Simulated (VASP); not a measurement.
# PbS (Cmcm) in VASP: notebook

Aim: see how the results for PbS move with the level of theory and the settings. Levels: PBE exchange alone, BLYP+D3(BJ), BLYP+D4. Tasks: single point, relaxation of cell and atoms.

All numbers are computed with VASP 6.6.1; they aren't measurements. Logs are shortened: lines on timing, memory, paths and dates and some standing lists are left out, and cuts for length are marked.

### Step 1. The cell of the first run

Symmetry: Cmcm, No. 63, orthorhombic system. The conventional cell has a = 4.523 Å, b = 17.414 Å, c = 4.530 Å, α = 90.00°, β = 90.00°, γ = 90.00°. Pb (site symmetry m2m) has 5 S at 2.79 to 3.20 Å within 3.7 Å. S (site symmetry m2m) has 5 Pb at 2.79 to 3.20 Å within 3.7 Å.

### Step 2. Single point, PBE exchange alone

File INCAR:

```
PREC = Accurate
ENCUT = 520
EDIFF = 1E-6
ISMEAR = -1
SIGMA = 0.05
LREAL = False
LASPH = True
NELM = 80
ALGO = Normal
ISIF = 2
LWAVE = False
LCHARG = True
GGA = PE
ALDAC = 0.0
AGGAC = 0.0
LELF = True
LVHAR = True
NBANDS = 28
```

File KPOINTS:

```
Automatic mesh
0
Gamma
  7 7 6
```

File POSCAR:

```
PbS
1.0
    2.2615159648     -8.7071307252      0.0000000000
    2.2615159648      8.7071307252      0.0000000000
    0.0000000000      0.0000000000      4.5301498708
Pb S
2 2
Direct
    0.1674455484      0.8325544516      0.2500000000
    0.8325544516      0.1674455484      0.7500000000
    0.3277217452      0.6722782548      0.2500000000
    0.6722782548      0.3277217452      0.7500000000
```

Potentials or basis: VASP PAW PBE potentials, release 64 (Pb_d, S).

Run with:

```
cat potpaw_PBE.64/Pb_d/POTCAR potpaw_PBE.64/S/POTCAR > POTCAR
mpirun -np 1 vasp_std > vasp.out
```

OUTCAR:

```text
PREC = Accurate
   ENCUT = 520
   EDIFF = 1E-6
   ISMEAR = -1
   LREAL = False
   LASPH = True
   NELM = 80
   ISIF = 2
   GGA = PE

 ion  position               nearest neighbor table
   1  0.167  0.833  0.250-   3 2.79   4 3.20   4 3.20   4 3.20   4 3.20
   2  0.833  0.167  0.750-   4 2.79   3 3.20   3 3.20   3 3.20   3 3.20
   3  0.328  0.672  0.250-   1 2.79   2 3.20   2 3.20   2 3.20   2 3.20
   4  0.672  0.328  0.750-   2 2.79   1 3.20   1 3.20   1 3.20   1 3.20

  LATTYP: Found a base centered orthorhombic cell.
 ALAT       =     4.5230319296
 B/A-ratio  =     3.8501301166
 C/A-ratio  =     1.0015737101

  Lattice vectors:

 A1 = (   2.2615159648,  -8.7071307252,   0.0000000000)
 A2 = (   2.2615159648,   8.7071307252,   0.0000000000)
 A3 = (   0.0000000000,   0.0000000000,   4.5301498708)

Analysis of symmetry for initial positions (statically):
=====================================================================
 Subroutine PRICEL returns:
 Original cell was already a primitive cell.

 Routine SETGRP: Setting up the symmetry group for a
 base centered orthorhombic supercell.

 Subroutine GETGRP returns: Found  8 space group operations
 (whereof  4 operations were pure point group operations)
 out of a pool of  8 trial point group operations.

The static configuration has the point symmetry C_2h.
 The point group associated with its full space group is D_2h.

Analysis of symmetry for dynamics (positions and initial velocities):
=====================================================================
 Subroutine PRICEL returns:
 Original cell was already a primitive cell.

 Routine SETGRP: Setting up the symmetry group for a
 base centered orthorhombic supercell.

 Subroutine GETGRP returns: Found  8 space group operations
 (whereof  4 operations were pure point group operations)
 out of a pool of  8 trial point group operations.

The dynamic configuration has the point symmetry C_2h.
 The point group associated with its full space group is D_2h.

 Subroutine INISYM returns: Found  8 space group operations
 (whereof  4 operations are pure point group operations),
 and found     1 'primitive' translations

----------------------------------------------------------------------------------------

                                     Primitive cell

  volume of cell :     178.4092

  direct lattice vectors                    reciprocal lattice vectors
     2.261515965 -8.707130725  0.000000000     0.221090635 -0.057424198  0.000000000
     2.261515965  8.707130725  0.000000000     0.221090635  0.057424198  0.000000000
     0.000000000  0.000000000  4.530149871     0.000000000  0.000000000  0.220743249

  length of vectors
     8.996031343  8.996031343  4.530149871     0.228426372  0.228426372  0.220743249

  position of ions in fractional coordinates (direct lattice)
     0.167445548  0.832554452  0.250000000
     0.832554452  0.167445548  0.750000000
     0.327721745  0.672278255  0.250000000
     0.672278255  0.327721745  0.750000000

  ion indices of the primitive-cell ions
   primitive index   ion index
                 1           1
                 2           2
                 3           3
                 4           4

----------------------------------------------------------------------------------------

 KPOINTS: Automatic mesh

Automatic generation of k-mesh.
 Grid dimensions read from file:
 generate k-points for:    7    7    6

 Generating k-lattice:

  Cartesian coordinates                     Fractional coordinates (reciprocal lattice)
     0.031584376 -0.008203457  0.000000000     0.142857143  0.000000000  0.000000000
     0.031584376  0.008203457  0.000000000     0.000000000  0.142857143  0.000000000
     0.000000000  0.000000000  0.036790541     0.000000000  0.000000000  0.166666667

  Length of vectors
     0.032632339  0.032632339  0.036790541

  Shift w.r.t. Gamma in fractional coordinates (k-lattice)
     0.000000000  0.000000000  0.000000000

 Subroutine IBZKPT returns following result:
 ===========================================

 Found     64 irreducible k-points:

 Following reciprocal coordinates:
            Coordinates               Weight
  0.000000  0.000000  0.000000      1.000000
  0.142857 -0.000000  0.000000      4.000000
  0.285714  0.000000  0.000000      4.000000
  0.428571  0.000000  0.000000      4.000000
  0.142857  0.142857  0.000000      2.000000
  0.285714  0.142857  0.000000      4.000000
[... 16 lines left out ...]
  0.428571  0.142857  0.166667      8.000000
 -0.428571  0.142857  0.166667      8.000000
 [... further k-points ...]
   k-points           NKPTS =     64   k-points in BZ     NKDIM =     64   number of bands    NBANDS=     28
   number of dos      NEDOS =    301   number of ions     NIONS =      4
   total plane-waves  NPLWV = 176400
   dimension x,y,z NGX =    70 NGY =   70 NGZ =   36
   dimension x,y,z NGXF=   140 NGYF=  140 NGZF=   72
   ions per type =               2   2
   NGX,Y,Z   is equivalent  to a cutoff of  12.94, 12.94, 13.21 a.u.
   NGXF,Y,Z  is equivalent  to a cutoff of  25.87, 25.87, 26.42 a.u.
 SYSTEM =  unknown system
   PREC   = accura    normal or accurate (medium, high low for compatibility)
   ISTART =      0    job   : 0-new  1-cont  2-samecut
   ICHARG =      2    charge: 1-file 2-atom 10-const
   ISPIN  =      1    spin polarized calculation?
   LNONCOLLINEAR =      F non collinear calculations
   LSORBIT =      F    spin-orbit coupling
   LASPH  =      T    aspherical Exc in radial PAW
   ENCUT  =  520.0 eV  38.22 Ry    6.18 a.u.  16.73 16.73  8.42*2*pi/ulx,y,z
   NELM   =     80;   NELMIN=  2; NELMDL= -5     # of ELM steps
   EDIFF  = 0.1E-05   stopping-criterion for ELM
   LREAL  =      F    real-space projection
   EDIFFG = 0.1E-04   stopping-criterion for IOM
   NSW    =      0    number of steps for IOM
   IBRION =     -1    ionic relax: 0-MD 1-quasi-New 2-CG
   NFREE  =      0    steps in history (QN), initial steepest desc. (CG)
   ISIF   =      2    stress and relaxation
   ISYM   =      2    0-nonsym 1-usesym 2-fastsym
   POTIM  = 0.5000    time-step for ionic-motion
   TEBEG  =    0.0;   TEEND  =   0.0 temperature during run
   PSTRESS=    0.0 pullay stress
   NELECT =      40.0000    total number of electrons
   NUPDOWN=      -1.0000    fix difference up-down
   EMIN   =  10.00;   EMAX   =-10.00  energy-range for DOS
   EFERMI =   0.00;   METHOD = LEGACY
   ISMEAR =    -1;   SIGMA  =   0.05  broadening in eV -4-tet -1-fermi 0-gaus
   EFERMI_NEDOS =   21; number of points for ismear=-14 and -15
   IALGO  =     38    algorithm
   IMIX   =      4    mixing-type and parameters
     AMIX     =   0.40;   BMIX     =  1.00
     AMIX_MAG =   1.60;   BMIX_MAG =  1.00
  volume/ion in A,a.u.               =      44.60       300.99
  Fermi-wavevector in a.u.,A,eV,Ry     =   0.994540  1.879409 13.457665  0.989110
  Thomas-Fermi vector in A             =   2.126499
   LORBIT       =      0    0 simple, 1 ext, 2 COOP (PROOUT), +10 PAW based schemes
   GGA     = PE    functional components
   LHFCALC =     F    Hartree Fock is set to
   AEXX    =    0.0000 exact exchange contribution
   IVDW    =     0    specifies the selected vdW correction
   LEPSILON=     F    determine dielectric tensor
   LRPA    =     F    only Hartree local field effects (RPA)
 non-spin polarized calculation
  energy-cutoff  :      520.00
  volume of cell :      178.41
 maximum number of plane-waves:      4853
 NGX is ok and might be reduce to    70

 number of electron      40.0000003 magnetization

 Free energy of the ion-electron system (eV)
  ---------------------------------------------------
  ext. energy  EPLUGINS =         0.00000000
  ---------------------------------------------------
  free energy    TOTEN  =       -13.55150748 eV

  energy without entropy =      -13.55150747  energy(sigma->0) =      -13.55150747

 E-fermi :   2.8552     XC(G=0):  -5.8075

 val. band max:        1.9966359898   @ k =   0.2857   0.2857   0.0000
 cond. band min:       3.6729013357   @ k =  -0.4286   0.4286   0.0000
 fundamental gap:      1.6762653459
 Fermi energy:         2.8552234347

 k-point     1 :       0.0000    0.0000    0.0000
  band No.  band energies     occupation
      1     -14.0217      2.00000
      2     -14.0210      2.00000
      3     -14.0116      2.00000
      4     -13.9944      2.00000
      5     -13.9819      2.00000
      6     -13.9699      2.00000
[... 20 lines left out ...]
     27       7.3885      0.00000
     28       7.5464      0.00000

 k-point     2 :       0.1429   -0.0000    0.0000
  band No.  band energies     occupation
      1     -14.0190      2.00000
      2     -14.0156      2.00000
      3     -14.0094      2.00000
      4     -13.9962      2.00000
      5     -13.9861      2.00000
      6     -13.9697      2.00000
[... 20 lines left out ...]
     27       7.5331      0.00000
     28       8.2084      0.00000

 k-point     3 :       0.2857    0.0000    0.0000
  band No.  band energies     occupation
      1     -14.0135      2.00000
      2     -14.0055      2.00000
      3     -14.0012      2.00000
      4     -14.0000      2.00000
      5     -13.9938      2.00000
      6     -13.9682      2.00000
[... 20 lines left out ...]
     27       7.5188      0.00000
     28       9.4221      0.00000

 k-point     4 :       0.4286    0.0000    0.0000
  band No.  band energies     occupation
      1     -14.0075      2.00000
      2     -14.0042      2.00000
      3     -14.0022      2.00000
      4     -14.0001      2.00000
      5     -13.9860      2.00000
      6     -13.9747      2.00000
[... 20 lines left out ...]
     27       7.6945      0.00000
     28       9.2637      0.00000

 k-point     5 :       0.1429    0.1429    0.0000
  band No.  band energies     occupation
      1     -14.0135      2.00000
      2     -14.0055      2.00000
      3     -14.0012      2.00000
      4     -14.0000      2.00000
      5     -13.9938      2.00000
      6     -13.9682      2.00000
[... 20 lines left out ...]
     27       7.3660      0.00000
     28       9.4169      0.00000

 k-point     6 :       0.2857    0.1429    0.0000
  band No.  band energies     occupation
      1     -14.0075      2.00000
      2     -14.0042      2.00000
      3     -14.0022      2.00000
      4     -14.0001      2.00000
      5     -13.9859      2.00000
      6     -13.9747      2.00000
[... 463 lines left out ...]
      5     -13.9854      2.00000
      6     -13.9719      2.00000
[... 20 lines left out ...]
     27       7.4714      0.00000
     28       9.0229      0.00000

 k-point    22 :       0.2857    0.1429    0.1667
  band No.  band energies     occupation
      1     -14.0136      2.00000
      2     -14.0120      2.00000
      3     -14.0011      2.00000
      4     -13.9992      2.00000
      5     -13.9793      2.00000
      6     -13.9734      2.00000
[... 20 lines left out ...]
     27       7.6077      0.00000
     28       9.1835      0.00000

 k-point    23 :       0.4286    0.1429    0.1667
  band No.  band energies     occupation
      1     -14.0136      2.00000
      2     -14.0120      2.00000
      3     -14.0011      2.00000
      4     -13.9993      2.00000
      5     -13.9793      2.00000
      6     -13.9734      2.00000
[... 20 lines left out ...]
     27       7.8762      0.00000
     28       9.2961      0.00000

 k-point    24 :      -0.4286    0.1429    0.1667
  band No.  band energies     occupation
      1     -14.0125      2.00000
      2     -14.0066      2.00000
      3     -14.0064      2.00000
      4     -14.0017      2.00000
      5     -13.9854      2.00000
      6     -13.9719      2.00000
[... 20 lines left out ...]
     27       8.0207      0.00000
     28       9.0456      0.00000

 [... further k-points ...]

------------------------ aborting loop because EDIFF is reached ----------------------------------------

  FORCE on cell =-STRESS in cart. coord.  units (eV):
  Direction    XX          YY          ZZ          XY          YZ          ZX
  --------------------------------------------------------------------------------------
  -------------------------------------------------------------------------------------
  Total       -0.0555333     -0.0478619     -0.0563355      0.0000000      0.0000000      0.0000000
  in kB       -0.4987088     -0.4298169     -0.5059121      0.0000000      0.0000000      0.0000000
  external PRESSURE =      -0.4781459 kB  Pullay stress =       0.0000000 kB

 VOLUME and BASIS-vectors are now :
 -----------------------------------------------------------------------------
  energy-cutoff  :      520.00
  volume of cell :      178.41
      direct lattice vectors                 reciprocal lattice vectors
     2.261515965 -8.707130725  0.000000000     0.221090635 -0.057424198  0.000000000
     2.261515965  8.707130725  0.000000000     0.221090635  0.057424198  0.000000000
     0.000000000  0.000000000  4.530149871     0.000000000  0.000000000  0.220743249

 POSITION                                       TOTAL-FORCE (eV/Angst)
 -----------------------------------------------------------------------------------
      2.26152      5.79119      1.13254         0.000000     -0.003443      0.000000
      2.26152     -5.79119      3.39761         0.000000      0.003443     -0.000000
      2.26152      3.00010      1.13254         0.000000     -0.001076      0.000000
      2.26152     -3.00010      3.39761         0.000000      0.001076     -0.000000
 -----------------------------------------------------------------------------------
    total drift:                                0.000000      0.000000     -0.000000

  FREE ENERGIE OF THE ION-ELECTRON SYSTEM (eV)
  ---------------------------------------------------
  free  energy   TOTEN  =       -13.5515074789 eV

  energy  without entropy=      -13.5515074705  energy(sigma->0) =      -13.55150747
```

Run time: 4.4 min. Hardware: 1 thread of Intel Xeon 6975P-C (Granite Rapids), shared host; peak memory 0.58 GiB.

What came out:

- Free energy: -13.5515 eV
- Pressure: 0.0 GPa
- Largest force: 0.003 eV/Å
- Band gap on the k mesh: 1.68 eV (least direct gap 1.71 eV)

Forces on the atoms (eV/Å):
```
Pb   0.000 -0.003  0.000
Pb   0.000  0.003  0.000
S    0.000 -0.001  0.000
S    0.000  0.001  0.000
```

Levels at points of the mesh, in eV from the valence-band top:
| k point | band 18 | band 19 | band 20 | band 21 | band 22 | band 23 |
| --- | --- | --- | --- | --- | --- | --- |
| (0.00, 0.00, 0.00) | -0.82 | -0.82 | -0.17 | 2.80 | 3.60 | 4.51 |
| (0.00, 0.00, 0.50) | -0.61 | -0.14 | -0.14 | 1.89 | 1.89 | 2.87 |

Caveat: spin-orbit coupling is left out, which moves the levels of the heavy elements. A k mesh can miss the band edges.

### Step 3. Relaxation of cell and atoms, BLYP+D3(BJ)

This run uses another cell than the first one, of 26.66 Å³/atom.

File INCAR:

```
SYSTEM = PbS
  PREC = Accurate
  ENCUT = 600
  EDIFF = 1E-6
  ISMEAR = -1
  SIGMA = 0.05
  LREAL = .FALSE.
  LASPH = .TRUE.
  NELM = 80
  ALGO = Normal
  ISIF = 3
  LWAVE = .FALSE.
  LCHARG = .FALSE.
  GGA = B5
  ALDAX = 1.0
  AGGAX = 1.0
  AGGAC = 1.0
  ALDAC = 0.0
  IVDW = 12
  VDW_S6 = 1.0
  VDW_S8 = 2.6996
  VDW_A1 = 0.4298
  VDW_A2 = 4.2359
  IBRION = 2
  NSW = 60
  EDIFFG = -0.01
```

File KPOINTS:

```
Automatic mesh
0
G
  7 7 6
  0 0 0
```

File POSCAR:

```
PbS
1.0
    2.0799526950     -5.9912968650      0.0000000000
    2.0799526950      5.9912968650      0.0000000000
    0.0000000000      0.0000000000      4.2793209400
Pb S
2 2
Direct
    0.1305633500      0.8694366500      0.2500000000
    0.8694366500      0.1305633500      0.7500000000
    0.3547970900      0.6452029100      0.2500000000
    0.6452029100      0.3547970900      0.7500000000
```

Potentials or basis: VASP PAW PBE potentials, release 64 (Pb_d, S).

Run with:

```
cat potpaw_PBE.64/Pb_d/POTCAR potpaw_PBE.64/S/POTCAR > POTCAR
mpirun -np 1 vasp_std > vasp.out
```

Wall time 24 min (1 thread of Intel Xeon 6975P-C (Granite Rapids), shared host); peak memory 0.43 GiB.

The run converged. Its results:

```
Free energy                           : -18.3816 eV
Relaxed volume                        : 25.98 Å³/atom
Relaxed cell                          : a = 6.205 Å, b = 6.205 Å, c = 4.300 Å, α = 90.00°, β = 90.00°, γ = 141.13°
Space group after relaxing (to 0.1 Å) : Cmcm (No. 63)
Energy gained by relaxing             : 5.5 meV/atom
Ionic steps                           : 16
Pressure after relaxing               : 0.0 GPa
Largest force after relaxing          : 0.005 eV/Å
Band gap on the k mesh                : 1.27 eV (least direct gap 1.38 eV)
Dispersion energy per atom            : -0.814 eV
```

Forces in eV/Å, atoms in the order of the input:
```
Pb   0.000 -0.005  0.000
Pb   0.000  0.005  0.000
S    0.000  0.001  0.000
S    0.000 -0.001  0.000
```

Step by step:
```csv
step,energy change (eV),largest force (eV/Å),pressure (GPa),volume (Å³)
1,0.0000,0.2697,0.02,106.65
2,-0.0075,0.1240,-0.36,106.72
3,-0.0087,0.0455,-0.54,106.75
4,-0.0146,0.0402,-0.23,105.69
5,-0.0191,0.0251,0.31,103.93
6,-0.0215,0.0272,0.01,104.19
7,-0.0216,0.0281,-0.04,104.23
8,-0.0216,0.0285,-0.07,104.24
9,-0.0216,0.0285,-0.05,104.24
10,-0.0218,0.0262,-0.03,104.13
11,-0.0220,0.0199,0.06,103.83
12,-0.0221,0.0266,-0.05,103.98
13,-0.0221,0.0244,-0.04,103.95
14,-0.0221,0.0211,-0.02,103.93
15,-0.0221,0.0131,0.01,103.92
16,-0.0222,0.0048,0.03,103.91
```

Final structure:
```yaml
crystal:
  lattice:
    - [2.06467, -5.85149, 0.00000]
    - [2.06467, 5.85149, 0.00000]
    - [0.00000, 0.00000, 4.30022]
  atoms:
    - { symbol: Pb, position: [0.12629, 0.87371, 0.25000] }
    - { symbol: Pb, position: [0.87371, 0.12629, 0.75000] }
    - { symbol: S, position: [0.35917, 0.64083, 0.25000] }
    - { symbol: S, position: [0.64083, 0.35917, 0.75000] }
```

Levels at points of the mesh, in eV from the valence-band top:
| k point | band 17 | band 18 | band 19 | band 20 | band 21 | band 22 | band 23 | band 24 |
| --- | --- | --- | --- | --- | --- | --- | --- | --- |
| (0.00, 0.00, 0.00) | -2.18 | -1.65 | -1.44 | -0.54 | 4.61 | 4.92 | 5.05 | 5.41 |
| (0.00, 0.00, 0.50) | -1.01 | -1.01 | 0.00 | 0.00 | 1.93 | 1.93 | 2.81 | 2.81 |

Caveat: the PAW data sets were made with another functional, which shifts forces and pressure a little; spin-orbit coupling is left out, which moves the levels of the heavy elements. A k mesh can miss the band edges.

(Part 1 of 2 ends here.)
